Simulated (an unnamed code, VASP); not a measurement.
One calculation of GaAs, two programs

Contents of INCAR:

```
PREC = Accurate
ENCUT = 400
EDIFF = 1E-6
ISMEAR = 0
SIGMA = 0.02
LREAL = False
LASPH = True
NELM = 120
ALGO = Normal
ISIF = 2
LWAVE = False
LCHARG = False
LDIPOL = True
IDIPOL = 3
DIPOL = 0.5 0.5 0.500
GGA = PE
NBANDS = 16
GGA_COMPAT = False
NELMDL = -8
```

KPOINTS

```
regular mesh
0
Gamma
  9 9 1
```

File POSCAR:

```
GaAs
1.0
    4.0520000000      0.0000000000      0.0000000000
   -2.0260000000      3.5091349361      0.0000000000
    0.0000000000      0.0000000000     28.0000000000
Ga As
1 1
Direct
    0.3333333333      0.6666666667      0.5153035714
    0.6666666667      0.3333333333      0.4846964286
```

Input for the unnamed code:

```yaml
crystal:
  lattice:
    - [4.052, 0.0, 0.0]
    - [-2.026, 3.5091349361, 0.0]
    - [0.0, 0.0, 28.0]
  atoms:
    - { symbol: Ga, position: [0.3333333333, 0.6666666667, 0.5153035714] }
    - { symbol: As, position: [0.6666666667, 0.3333333333, 0.4846964286] }
  periodic: [true, true, false]
basis:
  ecutwfc: 420
kpoints:
  mp_grid: { grid: [9, 9, 1] }
hamiltonian:
  xc: pbe
  pseudopotentials: { kind: paw, paw: { folder: soft_1 } }
scf:
  occupations: { method: gaussian, width: 0.02 }
output:
  forces: true
  stress: true
  eigenvalues: true
```

Alike in both runs: task single point; functional PBE; k mesh 9 × 9 × 1; occupations gaussian, width 0.02 eV; no spin polarisation.

|  | VASP | unnamed code |
| --- | --- | --- |
| version | VASP 6.6.1 | unnamed code |
| potentials or method | VASP PAW PBE potentials, release 64 (Ga_d, As) | scalar-relativistic, plane waves, PAW |
| plane-wave cutoff (eV) | 400 | 420 |
| valence electrons in the cell | 18 | 28 |

|  | VASP | unnamed code | unnamed code less VASP |
| --- | --- | --- | --- |
| gap on the k mesh at the Fermi level (eV) | 1.00 | 1.01 | +0.005 |
| least direct gap on the mesh (eV) | 1.22 | 1.22 | +0.007 |
| rms of the force components (eV/Å) | 0.583 | 0.592 | +0.0097 |

Atom by atom the forces differ by 0.010 eV/Å (rms over components). VASP's potentials hold 18 valence electrons a cell and the unnamed code's 28, so a difference there can come from the potentials and not from the codes.

Run times:

|  | unnamed code | VASP |
| --- | --- | --- |
| wall time | 15 s | not given |
| run on | 1 thread | 1 core |
| processor | Arm Neoverse N1 | Intel Xeon 8481C |
| launch command | `dft run input.yaml --threads 1 --pin off --max-ram 3072MiB --backend cpu --events-out ev --progress --plain --runs-dir out` | `mpirun -np 1 vasp_std > vasp.out` |

Each run was timed once on a host shared with other jobs, which can slow it. A time includes anything else that the run computed. The unnamed code was a development build.
